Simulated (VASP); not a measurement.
# Si in VASP: single point with PBE+D3(BJ)

Aim: the single point of Si with PBE+D3(BJ).

All numbers are computed with VASP 6.6.1; they aren't measurements. Logs are shortened: lines on timing, memory, paths and dates and some standing lists are left out, and cuts for length are marked.

### 1 The cell of the first run

The cell holds a slab with vacuum, 16 atoms: a = 7.667 Å, b = 7.667 Å, c = 20.908 Å, α = 90.00°, β = 90.00°, γ = 120.00°.

### 2 Single point, PBE+D3(BJ)

File INCAR:

```
SYSTEM = Si
  PREC = Accurate
  ENCUT = 400
  EDIFF = 1E-6
  ISMEAR = 0
  SIGMA = 0.05
  LREAL = .FALSE.
  LASPH = .TRUE.
  NELM = 120
  ALGO = Normal
  ISIF = 2
  LWAVE = .FALSE.
  LCHARG = .FALSE.
  LDIPOL = .TRUE.
  IDIPOL = 3
  DIPOL = 0.5 0.5 0.286
  GGA = PE
  IVDW = 12
  NBANDS = 46
  GGA_COMPAT = .FALSE.
  NELMDL = -8
```

File KPOINTS:

```
regular mesh
0
G
  6 6 1
  0 0 0
```

File POSCAR:

```
Si
1.0
    7.6666885204      0.0000000000      0.0000000000
   -3.8333442602      6.6395470215      0.0000000000
    0.0000000000      0.0000000000     20.9083835104
Si
16
Direct
    0.1666666667      0.3333333333      0.1913108203
    0.1666666667      0.8333333333      0.1913108203
    0.6666666667      0.3333333333      0.1913108203
    0.6666666667      0.8333333333      0.1913108203
    0.0000000000      0.0000000000      0.2287349530
    0.0000000000      0.5000000000      0.2287349530
    0.5000000000      0.0000000000      0.2287349530
    0.5000000000      0.5000000000      0.2287349530
    0.0000000000      0.0000000000      0.3468742273
    0.0000000000      0.5000000000      0.3468742273
    0.5000000000      0.0000000000      0.3468742273
    0.5000000000      0.5000000000      0.3468742273
    0.3333333333      0.1666666667      0.3782398341
    0.3333333333      0.6666666667      0.3782398341
    0.8333333333      0.1666666667      0.3782398341
    0.8333333333      0.6666666667      0.3782398341
```

Potentials or basis: VASP PAW PBE potentials, release 64 (Si).

Run with:

```bash
cat potpaw_PBE.64/Si/POTCAR > POTCAR
mpirun -np 1 vasp_std > vasp.out
```

OUTCAR:

```text
SYSTEM = Si
   PREC = Accurate
   ENCUT = 400
   EDIFF = 1E-6
   ISMEAR = 0
   LREAL = .FALSE.
   LASPH = .TRUE.
   NELM = 120
   ISIF = 2
   GGA = PE
   IVDW = 12
   NELMDL = -8
 IVDW          = 12

 ion  position               nearest neighbor table
   1  0.167  0.333  0.191-   5 2.35   8 2.35   6 2.35
   2  0.167  0.833  0.191-   6 2.35   7 2.35   5 2.35
   3  0.667  0.333  0.191-   7 2.35   6 2.35   8 2.35
   4  0.667  0.833  0.191-   8 2.35   5 2.35   7 2.35
   5  0.000  0.000  0.229-   1 2.35   4 2.35   2 2.35   9 2.47
   6  0.000  0.500  0.229-   2 2.35   3 2.35   1 2.35  10 2.47
   7  0.500  0.000  0.229-   3 2.35   2 2.35   4 2.35  11 2.47
   8  0.500  0.500  0.229-   4 2.35   1 2.35   3 2.35  12 2.47
   9  0.000  0.000  0.347-  16 2.31  13 2.31  15 2.31   5 2.47
  10  0.000  0.500  0.347-  15 2.31  14 2.31  16 2.31   6 2.47
  11  0.500  0.000  0.347-  14 2.31  15 2.31  13 2.31   7 2.47
  12  0.500  0.500  0.347-  13 2.31  16 2.31  14 2.31   8 2.47
  13  0.333  0.167  0.378-  12 2.31   9 2.31  11 2.31
  14  0.333  0.667  0.378-  11 2.31  10 2.31  12 2.31
  15  0.833  0.167  0.378-  10 2.31  11 2.31   9 2.31
  16  0.833  0.667  0.378-   9 2.31  12 2.31  10 2.31

  LATTYP: Found a hexagonal cell.
 ALAT       =     7.6666885204
 C/A-ratio  =     2.7271726841

  Lattice vectors:

 A1 = (   7.6666885204,   0.0000000000,   0.0000000000)
 A2 = (  -3.8333442602,   6.6395470215,   0.0000000000)
 A3 = (   0.0000000000,   0.0000000000,  20.9083835104)

Analysis of symmetry for initial positions (statically):
=====================================================================
 Subroutine PRICEL returns following result:

  LATTYP: Found a hexagonal cell.
 ALAT       =     3.8333442602
 C/A-ratio  =     5.4543453682

  Lattice vectors:

 A1 = (   3.8333442602,   0.0000000000,   0.0000000000)
 A2 = (  -1.9166721301,   3.3197735107,   0.0000000000)
 A3 = (   0.0000000000,   0.0000000000,  20.9083835104)

   4 primitive cells build up your supercell.

 Routine SETGRP: Setting up the symmetry group for a
 hexagonal supercell.

 Subroutine GETGRP returns: Found  6 space group operations
 (whereof  6 operations were pure point group operations)
 out of a pool of 24 trial point group operations.

The static configuration has the point symmetry C_3v.

Analysis of symmetry for dynamics (positions and initial velocities):
=====================================================================
 Subroutine PRICEL returns following result:

  LATTYP: Found a hexagonal cell.
 ALAT       =     3.8333442602
 C/A-ratio  =     5.4543453682

  Lattice vectors:

 A1 = (   3.8333442602,   0.0000000000,   0.0000000000)
 A2 = (  -1.9166721301,   3.3197735107,   0.0000000000)
 A3 = (   0.0000000000,   0.0000000000,  20.9083835104)

   4 primitive cells build up your supercell.

 Routine SETGRP: Setting up the symmetry group for a
 hexagonal supercell.

 Subroutine GETGRP returns: Found  6 space group operations
 (whereof  6 operations were pure point group operations)
 out of a pool of 24 trial point group operations.

The dynamic configuration has the point symmetry C_3v.

 Subroutine INISYM returns: Found  6 space group operations
 (whereof  6 operations are pure point group operations),
 and found     4 'primitive' translations

----------------------------------------------------------------------------------------

                                     Primitive cell

  volume of cell :     266.0766

  direct lattice vectors                    reciprocal lattice vectors
     3.833344260  0.000000000  0.000000000     0.260868822  0.150612684  0.000000000
    -1.916672130  3.319773511  0.000000000     0.000000000  0.301225369  0.000000000
     0.000000000  0.000000000 20.908383510     0.000000000  0.000000000  0.047827705

  length of vectors
     3.833344260  3.833344260 20.908383510     0.301225369  0.301225369  0.047827705

  position of ions in fractional coordinates (direct lattice)
     0.333333333  0.666666667  0.191310820
     0.000000000  0.000000000  0.228734953
     0.000000000  0.000000000  0.346874227
     0.666666667  0.333333333  0.378239834

  ion indices of the primitive-cell ions
   primitive index   ion index
                 1           1
                 2           6
                 3          10
                 4          13

----------------------------------------------------------------------------------------

 KPOINTS: regular mesh

Automatic generation of k-mesh.
 Grid dimensions read from file:
 generate k-points for:    6    6    1

 Generating k-lattice:

  Cartesian coordinates                     Fractional coordinates (reciprocal lattice)
     0.021739068  0.012551057  0.000000000     0.166666667  0.000000000  0.000000000
     0.000000000  0.025102114  0.000000000     0.000000000  0.166666667  0.000000000
     0.000000000  0.000000000  0.047827705     0.000000000  0.000000000  1.000000000

  Length of vectors
     0.025102114  0.025102114  0.047827705

  Shift w.r.t. Gamma in fractional coordinates (k-lattice)
     0.000000000  0.000000000  0.000000000

 Subroutine IBZKPT returns following result:
 ===========================================

 Found      7 irreducible k-points:

 Following reciprocal coordinates:
            Coordinates               Weight
  0.000000  0.000000  0.000000      1.000000
  0.166667  0.000000  0.000000      6.000000
  0.333333 -0.000000  0.000000      6.000000
  0.500000 -0.000000  0.000000      3.000000
  0.166667  0.166667  0.000000      6.000000
  0.333333  0.166667  0.000000     12.000000
  0.333333  0.333333  0.000000      2.000000
   k-points           NKPTS =      7   k-points in BZ     NKDIM =      7   number of bands    NBANDS=     46
   number of dos      NEDOS =    301   number of ions     NIONS =     16
   total plane-waves  NPLWV = 350000
   dimension x,y,z NGX =    50 NGY =   50 NGZ =  140
   dimension x,y,z NGXF=   100 NGYF=  100 NGZF=  280
   ions per type =              16
   NGX,Y,Z   is equivalent  to a cutoff of  10.84, 10.84, 11.13 a.u.
   NGXF,Y,Z  is equivalent  to a cutoff of  21.68, 21.68, 22.26 a.u.
 SYSTEM =  Si
   PREC   = accura    normal or accurate (medium, high low for compatibility)
   ISTART =      0    job   : 0-new  1-cont  2-samecut
   ICHARG =      2    charge: 1-file 2-atom 10-const
   ISPIN  =      1    spin polarized calculation?
   LNONCOLLINEAR =      F non collinear calculations
   LSORBIT =      F    spin-orbit coupling
   LASPH  =      T    aspherical Exc in radial PAW
   ENCUT  =  400.0 eV  29.40 Ry    5.42 a.u.  12.50 12.50 34.10*2*pi/ulx,y,z
   NELM   =    120;   NELMIN=  2; NELMDL= -8     # of ELM steps
   EDIFF  = 0.1E-05   stopping-criterion for ELM
   LREAL  =      F    real-space projection
   EDIFFG = 0.1E-04   stopping-criterion for IOM
   NSW    =      0    number of steps for IOM
   IBRION =     -1    ionic relax: 0-MD 1-quasi-New 2-CG
   NFREE  =      0    steps in history (QN), initial steepest desc. (CG)
   ISIF   =      2    stress and relaxation
   ISYM   =      2    0-nonsym 1-usesym 2-fastsym
   POTIM  = 0.5000    time-step for ionic-motion
   TEBEG  =    0.0;   TEEND  =   0.0 temperature during run
   PSTRESS=    0.0 pullay stress
   NELECT =      64.0000    total number of electrons
   NUPDOWN=      -1.0000    fix difference up-down
   EMIN   =  10.00;   EMAX   =-10.00  energy-range for DOS
   EFERMI =   0.00;   METHOD = LEGACY
   ISMEAR =     0;   SIGMA  =   0.05  broadening in eV -4-tet -1-fermi 0-gaus
   EFERMI_NEDOS =   21; number of points for ismear=-14 and -15
   IALGO  =     38    algorithm
   IMIX   =      4    mixing-type and parameters
     AMIX     =   0.40;   BMIX     =  1.00
     AMIX_MAG =   1.60;   BMIX_MAG =  1.00
  volume/ion in A,a.u.               =      66.52       448.89
  Fermi-wavevector in a.u.,A,eV,Ry     =   0.641376  1.212025  5.596933  0.411363
  Thomas-Fermi vector in A             =   1.707695
   LORBIT       =      0    0 simple, 1 ext, 2 COOP (PROOUT), +10 PAW based schemes
   GGA     = PE    functional components
   LHFCALC =     F    Hartree Fock is set to
   AEXX    =    0.0000 exact exchange contribution
   IVDW    =    12    specifies the selected vdW correction
   LEPSILON=     F    determine dielectric tensor
   LRPA    =     F    only Hartree local field effects (RPA)
 non-spin polarized calculation
 Gauss-broadening in eV      SIGMA  =   0.05
  energy-cutoff  :      400.00
  volume of cell :     1064.31
 maximum number of plane-waves:     19449
 NGX is ok and might be reduce to    50

 dipolmoment           0.000000      0.000000      0.000102 electrons x Angstroem

 number of electron      64.0000001 magnetization

 dipolmoment           0.000000      0.000000     -0.037179 electrons x Angstroem

 Free energy of the ion-electron system (eV)
  ---------------------------------------------------
  ext. energy  EPLUGINS =         0.00000000
  ---------------------------------------------------
  free energy    TOTEN  =       -78.50903908 eV

  energy without entropy =      -78.50057484  energy(sigma->0) =      -78.50480696

 E-fermi :  -1.5974     XC(G=0):  -3.5645

 val. band max:       -1.6985601141   @ k =   0.3333   0.3333   0.0000
 cond. band min:      -1.5882895426   @ k =   0.5000  -0.0000   0.0000
 fundamental gap:      0.1102705714
 Fermi energy:        -1.5974017597

 k-point     1 :       0.0000    0.0000    0.0000
  band No.  band energies     occupation
      1     -12.9608      2.00000
      2     -11.7928      2.00000
      3     -10.7391      2.00000
      4     -10.7391      2.00000
      5     -10.7391      2.00000
      6      -9.7708      2.00000
[... 36 lines left out ...]
     43       0.7646      0.00000
     44       0.9457      0.00000
[... 240 lines left out ...]
      3     -12.0058      2.00000
      4     -10.8336      2.00000
      5     -10.8336      2.00000
      6     -10.8336      2.00000
[... 36 lines left out ...]
     43       2.0988      0.00000
     44       2.3101      0.00000
 [bands above 44 left out]

------------------------ aborting loop because EDIFF is reached ----------------------------------------

 vacuum level on the upper side and lower side of the slab       (xc-potential included)        -0.180        -0.050

 Edisp (eV)   -4.03165

 E8    (eV) :    -1.7538

  FORCE on cell =-STRESS in cart. coord.  units (eV):
  Direction    XX          YY          ZZ          XY          YZ          ZX
  --------------------------------------------------------------------------------------
  -------------------------------------------------------------------------------------
  Total      -2.43861    -2.43861    -2.02858     0.00000     0.00000     0.00000
  in kB      -3.67102    -3.67102    -3.05377     0.00000     0.00000     0.00000
  external pressure =       -3.47 kB  Pullay stress =        0.00 kB

 VOLUME and BASIS-vectors are now :
 -----------------------------------------------------------------------------
  energy-cutoff  :      400.00
  volume of cell :     1064.31
      direct lattice vectors                 reciprocal lattice vectors
     7.666688520  0.000000000  0.000000000     0.130434411  0.075306342  0.000000000
    -3.833344260  6.639547022  0.000000000     0.000000000  0.150612684  0.000000000
     0.000000000  0.000000000 20.908383510     0.000000000  0.000000000  0.047827705

 POSITION                                       TOTAL-FORCE (eV/Angst)
 -----------------------------------------------------------------------------------
      0.00000      2.21318      4.00000        -0.000000     -0.000000      0.582549
     -1.91667      5.53296      4.00000        -0.000000     -0.000000      0.582549
      3.83334      2.21318      4.00000         0.000000      0.000000      0.582549
      1.91667      5.53296      4.00000        -0.000000     -0.000000      0.582549
      0.00000      0.00000      4.78248         0.000000      0.000000     -0.569361
     -1.91667      3.31977      4.78248         0.000000      0.000000     -0.569361
[... 8 lines left out ...]
      5.75002      1.10659      7.90838         0.000000     -0.000000     -0.003602
      3.83334      4.42636      7.90838         0.000000      0.000000     -0.003602
 -----------------------------------------------------------------------------------
    total drift:                               -0.000000     -0.000000     -0.000091

  FREE ENERGIE OF THE ION-ELECTRON SYSTEM (eV)
  ---------------------------------------------------
  free  energy   TOTEN  =       -82.5406887334 eV

  energy  without entropy=      -82.5322244869  energy(sigma->0) =      -82.53645661

 vacuum level on the upper side and lower side of the slab         3.027         3.161
```

Wall time 8.5 min (1 thread of Intel Xeon (Emerald Rapids), shared host); peak memory 0.76 GiB.

Results:

* Free energy: -82.5407 eV
* Largest force: 0.583 eV/Å
* Band gap on the k mesh: zero (bands 32 and 33 overlap by 0.11 eV)
* Dispersion energy per atom: -0.252 eV

Forces in eV/Å, atoms in the order of the input:
```
Si   0.000  0.000  0.583
Si   0.000  0.000  0.583
Si   0.000  0.000  0.583
Si   0.000  0.000  0.583
Si   0.000  0.000 -0.569
Si   0.000  0.000 -0.569
Si   0.000  0.000 -0.569
Si   0.000  0.000 -0.569
Si   0.000  0.000 -0.010
Si   0.000  0.000 -0.010
Si   0.000  0.000 -0.010
Si   0.000  0.000 -0.010
Si   0.000  0.000 -0.004
Si   0.000  0.000 -0.004
Si   0.000  0.000 -0.004
Si   0.000  0.000 -0.004
```

The gap in the log of VASP goes by the Fermi energy; the results here count the filled bands.